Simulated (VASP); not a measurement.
Crystal: CdSe.

```
CELL_PARAMETERS angstrom
0.00000 3.07027 3.07027
3.07027 0.00000 3.07027
3.07027 3.07027 0.00000
ATOMIC_POSITIONS crystal
Cd 0.00000 0.00000 0.00000
Se 0.75000 0.75000 0.75000
```

| Property | Result |
| --- | --- |
| Program | VASP 6.6.1 |
| Task | relaxation of cell and atoms |
| Functional | PBE |
| Potentials or basis | VASP PAW PBE potentials, release 64 (Cd, Se) |
| Cutoff | 500 eV |
| k mesh | 5 × 5 × 5 |
| Occupations | gaussian, width 0.01 eV |
| Spin | no spin polarisation |

At the start: pressure 1.6 GPa; volume 28.94 Å³/atom.

Q: How do energy, volume and symmetry change on relaxing?

A: Over 3 steps the energy falls by 4.7 meV/atom and the volume is 29.91 Å³/atom (+3.3 %); space group F-43m (No. 216, to 0.1 Å) before and after.

Step by step:
| step | energy change (eV) | largest force (eV/Å) | pressure (GPa) | volume (Å³) |
| --- | --- | --- | --- | --- |
| 1 | 0.0000 | 0.0000 | 1.61 | 57.88 |
| 2 | -0.0088 | 0.0000 | -0.39 | 60.35 |
| 3 | -0.0094 | 0.0000 | 0.00 | 59.82 |

Final structure:
```
Cd Se
1.0
     0.00000    3.10415    3.10415
     3.10415    0.00000    3.10415
     3.10415    3.10415    0.00000
Cd Se
1 1
Direct
  0.00000 0.00000 0.00000
  0.75000 0.75000 0.75000
```

Run time: the PBE cell relaxation behind this (2 atoms in its input) needed 45 s of wall time on one MPI rank of Intel Xeon 8259CL. Launch command: `mpirun -np 1 vasp_std > vasp.out`. The host was shared with other jobs.
